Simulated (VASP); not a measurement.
# Mo (Im-3m) in VASP: further runs

Mo is run at these levels: LDA; tasks: relaxation of volume and atoms at fixed shape, single point.

All numbers are computed with VASP 6.6.1; they aren't measurements. Logs are shortened: lines on timing, memory, paths and dates and some standing lists are left out, and cuts for length are marked.

## (1) The cell of the first run

The structure is cubic, space group Im-3m (No. 229). The conventional cell has a = 3.147 Å, b = 3.147 Å, c = 3.147 Å, α = 90.00°, β = 90.00°, γ = 90.00°. Within 3.6 Å of Mo (site symmetry m-3m) lie 14 Mo at 2.73 to 3.15 Å.

## (2) Relaxation of volume and atoms at fixed shape, LDA

INCAR reads:

```
SYSTEM = Mo
ALGO = Normal ; EDIFF = 1E-7
EDIFFG = -0.02 ; ENCUT = 500
GGA_COMPAT = .False. ; IBRION = 2
ISIF = 8 ; ISMEAR = 1
LASPH = .True. ; LCHARG = .False.
LREAL = .False. ; LWAVE = .False.
NELM = 120 ; NELMIN = 4
NSW = 80 ; PREC = Accurate
SIGMA = 0.05
```

KPOINTS reads:

```
k-points
0
Gamma
  10 10 10
  0 0 0
```

POSCAR reads:

```
Mo
1.0
   -1.5734150000      1.5734150000      1.5734150000
    1.5734150000     -1.5734150000      1.5734150000
    1.5734150000      1.5734150000     -1.5734150000
Mo
1
Direct
    0.0000000000      0.0000000000      0.0000000000
```

Potentials or basis: VASP PAW LDA potentials, release 64 (Mo_sv).

Started as:

```console
cat potpaw_LDA.64/Mo_sv/POTCAR > POTCAR
mpirun -np 1 vasp_std > vasp.out
```

OUTCAR:

```text
SYSTEM = Mo
   EDIFF = 1E-7
   EDIFFG = -0.02
   ENCUT = 500
   IBRION = 2
   ISIF = 8
   ISMEAR = 1
   LASPH = .True.
   LREAL = .False.
   NELM = 120
   NELMIN = 4
   NSW = 80
   PREC = Accurate

 ion  position               nearest neighbor table
   1  0.000  0.000  0.000-

  LATTYP: Found a body centered cubic cell.
 ALAT       =     3.1468300000

  Lattice vectors:

 A1 = (  -1.5734150000,   1.5734150000,   1.5734150000)
 A2 = (   1.5734150000,  -1.5734150000,   1.5734150000)
 A3 = (   1.5734150000,   1.5734150000,  -1.5734150000)

Analysis of symmetry for initial positions (statically):
=====================================================================
 Subroutine PRICEL returns:
 Original cell was already a primitive cell.

 Routine SETGRP: Setting up the symmetry group for a
 body centered cubic supercell.

 Subroutine GETGRP returns: Found 48 space group operations
 (whereof 48 operations were pure point group operations)
 out of a pool of 48 trial point group operations.

The static configuration has the point symmetry O_h .

Analysis of symmetry for dynamics (positions and initial velocities):
=====================================================================
 Subroutine PRICEL returns:
 Original cell was already a primitive cell.

 Routine SETGRP: Setting up the symmetry group for a
 body centered cubic supercell.

 Subroutine GETGRP returns: Found 48 space group operations
 (whereof 48 operations were pure point group operations)
 out of a pool of 48 trial point group operations.

The dynamic configuration has the point symmetry O_h .

 Subroutine INISYM returns: Found 48 space group operations
 (whereof 48 operations are pure point group operations),
 and found     1 'primitive' translations

----------------------------------------------------------------------------------------

                                     Primitive cell

  volume of cell :      15.5808

  direct lattice vectors                    reciprocal lattice vectors
    -1.573415000  1.573415000  1.573415000     0.000000000  0.317780115  0.317780115
     1.573415000 -1.573415000  1.573415000     0.317780115  0.000000000  0.317780115
     1.573415000  1.573415000 -1.573415000     0.317780115  0.317780115  0.000000000

  length of vectors
     2.725234721  2.725234721  2.725234721     0.449408949  0.449408949  0.449408949

  position of ions in fractional coordinates (direct lattice)
     0.000000000  0.000000000  0.000000000

  ion indices of the primitive-cell ions
   primitive index   ion index
                 1           1

----------------------------------------------------------------------------------------

 KPOINTS: k-points

Automatic generation of k-mesh.
 Grid dimensions read from file:
 generate k-points for:   10   10   10

 Generating k-lattice:

  Cartesian coordinates                     Fractional coordinates (reciprocal lattice)
     0.000000000  0.031778012  0.031778012     0.100000000  0.000000000  0.000000000
     0.031778012  0.000000000  0.031778012     0.000000000  0.100000000  0.000000000
     0.031778012  0.031778012  0.000000000     0.000000000  0.000000000  0.100000000

  Length of vectors
     0.044940895  0.044940895  0.044940895

  Shift w.r.t. Gamma in fractional coordinates (k-lattice)
     0.000000000  0.000000000  0.000000000

 Subroutine IBZKPT returns following result:
 ===========================================

 Found     47 irreducible k-points:

 Following reciprocal coordinates:
            Coordinates               Weight
  0.000000  0.000000  0.000000      1.000000
  0.100000  0.000000  0.000000     12.000000
  0.200000  0.000000  0.000000     12.000000
  0.300000  0.000000  0.000000     12.000000
  0.400000  0.000000  0.000000     12.000000
  0.500000  0.000000  0.000000      6.000000
[... 16 lines left out ...]
  0.300000  0.300000  0.100000      8.000000
 -0.300000  0.300000  0.100000     24.000000
 [... further k-points ...]
   k-points           NKPTS =     47   k-points in BZ     NKDIM =     47   number of bands    NBANDS=     11
   number of dos      NEDOS =    301   number of ions     NIONS =      1
   total plane-waves  NPLWV =   8000
   dimension x,y,z NGX =    20 NGY =   20 NGZ =   20
   dimension x,y,z NGXF=    40 NGYF=   40 NGZF=   40
   ions per type =               1
   NGX,Y,Z   is equivalent  to a cutoff of  12.20, 12.20, 12.20 a.u.
   NGXF,Y,Z  is equivalent  to a cutoff of  24.40, 24.40, 24.40 a.u.
 SYSTEM =  Mo
   PREC   = accura    normal or accurate (medium, high low for compatibility)
   ISTART =      0    job   : 0-new  1-cont  2-samecut
   ICHARG =      2    charge: 1-file 2-atom 10-const
   ISPIN  =      1    spin polarized calculation?
   LNONCOLLINEAR =      F non collinear calculations
   LSORBIT =      F    spin-orbit coupling
   LASPH  =      T    aspherical Exc in radial PAW
   ENCUT  =  500.0 eV  36.75 Ry    6.06 a.u.   4.97  4.97  4.97*2*pi/ulx,y,z
   NELM   =    120;   NELMIN=  4; NELMDL= -5     # of ELM steps
   EDIFF  = 0.1E-06   stopping-criterion for ELM
   LREAL  =      F    real-space projection
   EDIFFG = -.2E-01   stopping-criterion for IOM
   NSW    =     80    number of steps for IOM
   IBRION =      2    ionic relax: 0-MD 1-quasi-New 2-CG
   NFREE  =      1    steps in history (QN), initial steepest desc. (CG)
   ISIF   =      8    stress and relaxation
   ISYM   =      2    0-nonsym 1-usesym 2-fastsym
   POTIM  = 0.5000    time-step for ionic-motion
   TEBEG  =    0.0;   TEEND  =   0.0 temperature during run
   PSTRESS=    0.0 pullay stress
   NELECT =      14.0000    total number of electrons
   NUPDOWN=      -1.0000    fix difference up-down
   EMIN   =  10.00;   EMAX   =-10.00  energy-range for DOS
   EFERMI =   0.00;   METHOD = LEGACY
   ISMEAR =     1;   SIGMA  =   0.05  broadening in eV -4-tet -1-fermi 0-gaus
   EFERMI_NEDOS =   21; number of points for ismear=-14 and -15
   IALGO  =     38    algorithm
   IMIX   =      4    mixing-type and parameters
     AMIX     =   0.40;   BMIX     =  1.00
     AMIX_MAG =   1.60;   BMIX_MAG =  1.00
  volume/ion in A,a.u.               =      15.58       105.14
  Fermi-wavevector in a.u.,A,eV,Ry     =   1.579747  2.985289 33.954710  2.495601
  Thomas-Fermi vector in A             =   2.680079
   LORBIT       =      0    0 simple, 1 ext, 2 COOP (PROOUT), +10 PAW based schemes
   GGA     = CA    functional components
   LHFCALC =     F    Hartree Fock is set to
   AEXX    =    0.0000 exact exchange contribution
   IVDW    =     0    specifies the selected vdW correction
   LEPSILON=     F    determine dielectric tensor
   LRPA    =     F    only Hartree local field effects (RPA)
 conjugate gradient relaxation of ions
 non-spin polarized calculation
 Methfessel and Paxton  Order N= 1 SIGMA  =   0.05
  energy-cutoff  :      500.00
  volume of cell :       15.58
 maximum number of plane-waves:       410
   NGX =  9   NGY =  9   NGZ =  9

--------------------------------------- Ionic step        1  -------------------------------------------

 number of electron      14.0000001 magnetization

 Free energy of the ion-electron system (eV)
  ---------------------------------------------------
  ext. energy  EPLUGINS =         0.00000000
  ---------------------------------------------------
  free energy    TOTEN  =       -12.10461497 eV

  energy without entropy =      -12.10433900  energy(sigma->0) =      -12.10452298

------------------------ aborting loop because EDIFF is reached ----------------------------------------

  FORCE on cell =-STRESS in cart. coord.  units (eV):
  Direction    XX          YY          ZZ          XY          YZ          ZX
  --------------------------------------------------------------------------------------
  -------------------------------------------------------------------------------------
  Total       -0.8533314     -0.8533314     -0.8533314      0.0000000      0.0000000     -0.0000000
  in kB      -87.7482539    -87.7482539    -87.7482539      0.0000000      0.0000000     -0.0000000
  external PRESSURE =     -87.7482539 kB  Pullay stress =       0.0000000 kB
[... 55 lines left out ...]
  energy  without entropy=      -11.9903322213  energy(sigma->0) =      -11.99039912

--------------------------------------- Ionic step        3  -------------------------------------------

 number of electron      13.9999996 magnetization

 Free energy of the ion-electron system (eV)
  ---------------------------------------------------
  ext. energy  EPLUGINS =         0.00000000
  ---------------------------------------------------
  free energy    TOTEN  =       -12.11833160 eV

  energy without entropy =      -12.11804294  energy(sigma->0) =      -12.11823538

 E-fermi :  13.1504     XC(G=0): -13.7938

 val. band max:       13.1424966830   @ k =  -0.3000   0.3000   0.3000
 cond. band min:      13.1515888972   @ k =  -0.2000   0.2000   0.2000
 fundamental gap:      0.0090922142
 Fermi energy:        13.1503674262

 k-point     1 :       0.0000    0.0000    0.0000
  band No.  band energies     occupation
      1     -47.8865      2.00000
      2     -21.2428      2.00000
      3     -21.2428      2.00000
      4     -21.2428      2.00000
      5       5.6951      2.00000
      6      11.6022      2.00000
      7      11.6022      2.00000
      8      11.6022      2.00000
      9      14.7352      0.00000
     10      14.7352      0.00000
     11      27.9041      0.00000
[... 309 lines left out ...]
 k-point    24 :      -0.3000    0.3000    0.1000
  band No.  band energies     occupation
      1     -47.6605      2.00000
      2     -22.2846      2.00000
      3     -21.6318      2.00000
      4     -21.3703      2.00000
      5       8.2776      2.00000
      6      10.5311      2.00000
      7      11.3184      2.00000
      8      13.5846     -0.00000
      9      14.9919      0.00000
     10      15.8230      0.00000
     11      27.5117      0.00000

 [... further k-points ...]

------------------------ aborting loop because EDIFF is reached ----------------------------------------

  FORCE on cell =-STRESS in cart. coord.  units (eV):
  Direction    XX          YY          ZZ          XY          YZ          ZX
  --------------------------------------------------------------------------------------
  -------------------------------------------------------------------------------------
  Total       -0.0153437     -0.0153437     -0.0153437      0.0000000      0.0000000     -0.0000000
  in kB       -1.6278569     -1.6278569     -1.6278569      0.0000000      0.0000000     -0.0000000
  external PRESSURE =      -1.6278569 kB  Pullay stress =       0.0000000 kB
[... 16 lines left out ...]
  FREE ENERGIE OF THE ION-ELECTRON SYSTEM (eV)
  ---------------------------------------------------
  free  energy   TOTEN  =       -12.1183316000 eV

  energy  without entropy=      -12.1180429406  energy(sigma->0) =      -12.11823538

 reached required accuracy - stopping structural energy minimisation
```

It took 13 s on 1 thread of Intel Xeon 8481C, shared host; peak memory 0.13 GiB.

Results:

- Free energy: -12.1183 eV
- Relaxed volume: 15.10 Å³/atom
- Relaxed cell: a = 2.697 Å, b = 2.697 Å, c = 2.697 Å, α = 109.47°, β = 109.47°, γ = 109.47°
- Space group after relaxing (to 0.1 Å): Im-3m (No. 229)
- Energy gained by relaxing: 13.7 meV/atom
- Ionic steps: 3
- Pressure after relaxing: -0.2 GPa
- Band gap on the k mesh: zero (bands 7 and 8 overlap by 5.66 eV)

Step by step:
| step | energy change (eV) | largest force (eV/Å) | pressure (GPa) | volume (Å³) |
| --- | --- | --- | --- | --- |
| 1 | 0.0000 | 0.0000 | -8.77 | 15.58 |
| 2 | 0.1142 | 0.0000 | 33.06 | 13.73 |
| 3 | -0.0137 | 0.0000 | -0.16 | 15.10 |

Final structure:
```yaml
crystal:
  lattice:
    - [-1.55712, 1.55712, 1.55712]
    - [1.55712, -1.55712, 1.55712]
    - [1.55712, 1.55712, -1.55712]
  atoms:
    - { symbol: Mo, position: [0.00000, 0.00000, 0.00000] }
```

Levels at points of the mesh, in eV from the Fermi level:
| k point | band 4 | band 5 | band 6 | band 7 | band 8 | band 9 | band 10 | band 11 |
| --- | --- | --- | --- | --- | --- | --- | --- | --- |
| (0.00, 0.00, 0.00) | -34.39 | -7.46 | -1.55 | -1.55 | -1.55 | 1.58 | 1.58 | 14.75 |
| (0.50, 0.00, 0.00) | -34.41 | -5.66 | -3.69 | 1.64 | 1.70 | 2.30 | 4.93 | 11.91 |
| (0.50, 0.50, 0.50) | -35.48 | -5.85 | -5.85 | 4.11 | 4.11 | 4.11 | 9.21 | 9.21 |

LDA usually gives volumes a few per cent too small. Zero-point motion and thermal expansion aren't in these numbers.

## (3) Single point, LDA

This run uses another cell than the first one, of 15.03 Å³/atom.

INCAR reads:

```
SYSTEM = Mo
PREC = Accurate
ENCUT = 500
EDIFF = 1E-6
ISMEAR = 1
SIGMA = 0.05
LREAL = .False.
LASPH = .True.
NELM = 120
ALGO = Normal
ISIF = 2
LWAVE = .False.
LCHARG = .True.
LELF = .True.
LVHAR = .True.
NBANDS = 13
GGA_COMPAT = .False.
```

KPOINTS reads:

```
regular mesh
0
Gamma
  10 10 10
  0 0 0
```

POSCAR reads:

```
Mo
1.0
   -1.5546814260      1.5546814260      1.5546814260
    1.5546814260     -1.5546814260      1.5546814260
    1.5546814260      1.5546814260     -1.5546814260
Mo
1
Direct
    0.0000000000      0.0000000000      0.0000000000
```

Potentials or basis: VASP PAW LDA potentials, release 64 (Mo_sv).

Started as:

```console
cat potpaw_LDA.64/Mo_sv/POTCAR > POTCAR
mpirun -np 1 vasp_std > vasp.out
```

Run time: 4 s. Hardware: 1 thread of Intel Xeon 8481C, shared host; peak memory 0.12 GiB.

Results (log left out):

```
Free energy            : -12.1178 eV
Pressure               : 1.2 GPa
Band gap on the k mesh : zero (bands 7 and 8 overlap by 5.70 eV)
```

Levels at points of the mesh, in eV from the Fermi level:
```csv
k point,band 5,band 6,band 7,band 8,band 9,band 10
"(0.00, 0.00, 0.00)",-7.47,-1.56,-1.56,-1.56,1.59,1.59
"(0.50, 0.00, 0.00)",-5.69,-3.71,1.66,1.72,2.31,4.96
"(0.50, 0.50, 0.50)",-5.89,-5.89,4.14,4.14,4.14,9.25
```

The gap in the log of VASP goes by the Fermi energy; the results here count the filled bands.